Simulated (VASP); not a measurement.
# NbN (I4/mmm) in VASP: further runs, part 2 of 2

VASP 6.6.1.

## (3) Electric field gradients, LDA (equal xx and yy strain of +2 %)

The input, INCAR:

```
SYSTEM = NbN
  ALGO = Normal
  EDIFF = 1E-8
  ENCUT = 520
  GGA_COMPAT = .False.
  ISIF = 2
  ISMEAR = -1
  LASPH = .True.
  LCHARG = .False.
  LEFG = .True.
  LREAL = .False.
  LWAVE = .False.
  NBANDS = 16
  NELM = 120
  PREC = Accurate
  SIGMA = 0.08
```

The input, KPOINTS:

```
k-points
0
Gamma
  13 13 13
  0 0 0
```

The input, POSCAR:

```
NbN
1.0
    0.0000000000      2.2383900000      2.1945000000
    2.2383900000      0.0000000000      2.1945000000
    2.2383900000      2.2383900000      0.0000000000
Nb N
1 1
Direct
    0.5000000000      0.5000000000      0.5000000000
    0.0000000000      0.0000000000      0.0000000000
```

Potentials or basis: VASP PAW LDA potentials, release 64 (Nb_sv, N).

Launch:

```bash
cat potpaw_LDA.64/Nb_sv/POTCAR potpaw_LDA.64/N/POTCAR > POTCAR
mpirun -np 1 vasp_std > vasp.out
```

OUTCAR:

```text
SYSTEM = NbN
   EDIFF = 1E-8
   ENCUT = 520
   ISIF = 2
   ISMEAR = -1
   LASPH = .True.
   LREAL = .False.
   NELM = 120
   PREC = Accurate

 ion  position               nearest neighbor table
   1  0.500  0.500  0.500-   2 2.19   2 2.19   2 2.24   2 2.24   2 2.24   2 2.24
   2  0.000  0.000  0.000-   1 2.19   1 2.19   1 2.24   1 2.24   1 2.24   1 2.24

  LATTYP: Found a body centered tetragonal cell.
 ALAT       =     3.1655614959
 C/A-ratio  =     1.3864838847

  Lattice vectors:

 A1 = (   0.0000000000,  -2.2383900000,  -2.1945000000)
 A2 = (   0.0000000000,   2.2383900000,  -2.1945000000)
 A3 = (   2.2383900000,   0.0000000000,   2.1945000000)

Analysis of symmetry for initial positions (statically):
=====================================================================
 Subroutine PRICEL returns:
 Original cell was already a primitive cell.

 Routine SETGRP: Setting up the symmetry group for a
 body centered tetragonal supercell.

 Subroutine GETGRP returns: Found 16 space group operations
 (whereof 16 operations were pure point group operations)
 out of a pool of 16 trial point group operations.

The static configuration has the point symmetry D_4h.

Analysis of symmetry for dynamics (positions and initial velocities):
=====================================================================
 Subroutine PRICEL returns:
 Original cell was already a primitive cell.

 Routine SETGRP: Setting up the symmetry group for a
 body centered tetragonal supercell.

 Subroutine GETGRP returns: Found 16 space group operations
 (whereof 16 operations were pure point group operations)
 out of a pool of 16 trial point group operations.

The dynamic configuration has the point symmetry D_4h.
[... 150 lines left out ...]
 fundamental gap:      0.0362010114
 Fermi energy:        13.2020223871

 k-point     1 :       0.0000    0.0000    0.0000
  band No.  band energies     occupation
      1     -42.8905      2.00000
      2     -18.7420      2.00000
      3     -18.7420      2.00000
      4     -18.7415      2.00000
      5      -3.9606      2.00000
      6       9.9552      2.00000
[... 433 lines left out ...]
      3     -18.9160      2.00000
      4     -18.8943      2.00000
      5      -2.0276      2.00000
      6       5.1568      2.00000
[... 8 lines left out ...]
     15      24.9157      0.00000
     16      26.3431      0.00000

 [... further k-points ...]
[... 5 lines left out ...]
  --------------------------------------------------------------------------------------
  -------------------------------------------------------------------------------------
  Total       -3.0346630     -3.0346630     -1.6660440      0.0000000      0.0000000      0.0000000
  in kB     -221.0975644   -221.0975644   -121.3835814      0.0000000      0.0000000      0.0000000
  external PRESSURE =    -187.8595701 kB  Pullay stress =       0.0000000 kB

 VOLUME and BASIS-vectors are now :
 -----------------------------------------------------------------------------
  energy-cutoff  :      520.00
  volume of cell :       21.99
      direct lattice vectors                 reciprocal lattice vectors
     0.000000000  2.238390000  2.194500000    -0.223374836  0.223374836  0.227842333
     2.238390000  0.000000000  2.194500000     0.223374836 -0.223374836  0.227842333
     2.238390000  2.238390000  0.000000000     0.223374836  0.223374836 -0.227842333

 POSITION                                       TOTAL-FORCE (eV/Angst)
 -----------------------------------------------------------------------------------
      2.23839      2.23839      2.19450         0.000000     -0.000000     -0.000000
      0.00000      0.00000      0.00000        -0.000000      0.000000      0.000000
 -----------------------------------------------------------------------------------
    total drift:                                0.000000     -0.000000      0.000000

  FREE ENERGIE OF THE ION-ELECTRON SYSTEM (eV)
  ---------------------------------------------------
  free  energy   TOTEN  =       -22.7652829771 eV

  energy  without entropy=      -22.7455475614  energy(sigma->0) =      -22.75541527

 Electric field gradients (V/A^2)
---------------------------------------------------------------------
 ion       V_xx      V_yy      V_zz      V_xy      V_xz      V_yz
---------------------------------------------------------------------
   1      18.218    18.218   -36.435     0.000     0.000     0.000
   2       3.641     3.641    -7.282    -0.000    -0.001    -0.001
---------------------------------------------------------------------

 Electric field gradients after diagonalization (V/A^2)
 (convention: |V_zz| > |V_xx| > |V_yy|)
----------------------------------------------------------------------
 ion       V_xx      V_yy      V_zz     asymmetry (V_yy - V_xx)/ V_zz
----------------------------------------------------------------------
   1      18.218    18.218   -36.435       0.000
   2       3.641     3.640    -7.282       0.000
----------------------------------------------------------------------

           NMR quadrupolar parameters

 Cq : quadrupolar parameter    Cq=e*Q*V_zz/h
 eta: asymmetry parameters     (V_yy - V_xx)/ V_zz
 Q  : nuclear electric quadrupole moment in mb (millibarn)
----------------------------------------------------------------------
 ion       Cq(MHz)       eta       Q (mb)
----------------------------------------------------------------------
   1      -0.088       0.000       1.000
   2      -0.018       0.000       1.000
----------------------------------------------------------------------
```

OSZICAR:

```text
N       E                     dE             d eps       ncg     rms          rms(c)
DAV:   1     0.153337722893E+03    0.15334E+03   -0.10064E+04  6280   0.119E+03
DAV:   2    -0.164242232399E+02   -0.16976E+03   -0.16201E+03  7496   0.409E+02
DAV:   3    -0.260806027609E+02   -0.96564E+01   -0.94925E+01 11784   0.805E+01
DAV:   4    -0.262027276361E+02   -0.12212E+00   -0.12195E+00  7160   0.787E+00
DAV:   5    -0.262058711689E+02   -0.31435E-02   -0.31430E-02  9600   0.140E+00    0.122E+01
DAV:   6    -0.230332818386E+02    0.31726E+01   -0.94853E+00  9720   0.317E+01    0.481E+00
DAV:   7    -0.228000890756E+02    0.23319E+00   -0.72606E-01  8800   0.827E+00    0.258E+00
DAV:   8    -0.227720648426E+02    0.28024E-01   -0.20142E-01 10032   0.433E+00    0.945E-01
DAV:   9    -0.227661098748E+02    0.59550E-02   -0.32440E-02  9640   0.211E+00    0.444E-01
DAV:  10    -0.227653851905E+02    0.72468E-03   -0.30213E-03  9848   0.628E-01    0.968E-02
DAV:  11    -0.227652869597E+02    0.98231E-04   -0.30110E-04  8104   0.176E-01    0.349E-02
DAV:  12    -0.227652835053E+02    0.34544E-05   -0.14883E-05  8168   0.370E-02    0.904E-03
DAV:  13    -0.227652829927E+02    0.51263E-06   -0.31648E-06  9584   0.180E-02    0.312E-03
DAV:  14    -0.227652829800E+02    0.12617E-07   -0.25138E-07  7872   0.566E-03    0.702E-04
DAV:  15    -0.227652829771E+02    0.29447E-08   -0.13527E-08  6072   0.161E-03
   1 F= -.22765283E+02 E0= -.22755415E+02  d E =-.197354E-01
```

stdout:

```text
POSCAR found type information on POSCAR NbN
 POSCAR found :  2 types and       2 ions
 scaLAPACK will be used
 LDA part: xc-table for (Slater(with rela. corr.)+CA(PZ))
 , standard interpolation
 POSCAR, INCAR and KPOINTS ok, starting setup
 FFT: planning ... GRIDC
 FFT: planning ... GRID_SOFT
 FFT: planning ... GRID
 WAVECAR not read
 entering main loop
ion   1

ion   2
```

Run time: 45 s. Hardware: 1 thread of Intel Xeon 6975P-C, shared host; peak memory 0.18 GiB.

What came out:

* Free energy: -22.7653 eV
* Pressure: -18.8 GPa
* Band gap on the k mesh: zero (band 9 reaches 14.46 eV, above the bottom of band 10 at 11.20 eV)

Levels at points of the mesh, in eV from the Fermi level:
| k point | band 5 | band 6 | band 7 | band 8 | band 9 | band 10 | band 11 | band 12 | band 13 | band 14 |
| --- | --- | --- | --- | --- | --- | --- | --- | --- | --- | --- |
| (0.00, 0.00, 0.00) | -17.16 | -3.25 | -3.25 | -3.16 | -2.01 | -2.01 | -1.80 | -0.30 | -0.11 | 3.06 |

Electric field gradients, principal values (V/Å²):
```tsv
atom	least	middle	greatest (by size)
1 Nb	18.218	18.218	-36.435
2 N	3.640	3.641	-7.282
```

Caveat: the cell differs from its parent crystal (equal xx and yy strain of +2 %); without QUAD_EFG the Cq values of the log hold for a quadrupole moment of 1 mb, not for the nuclei.
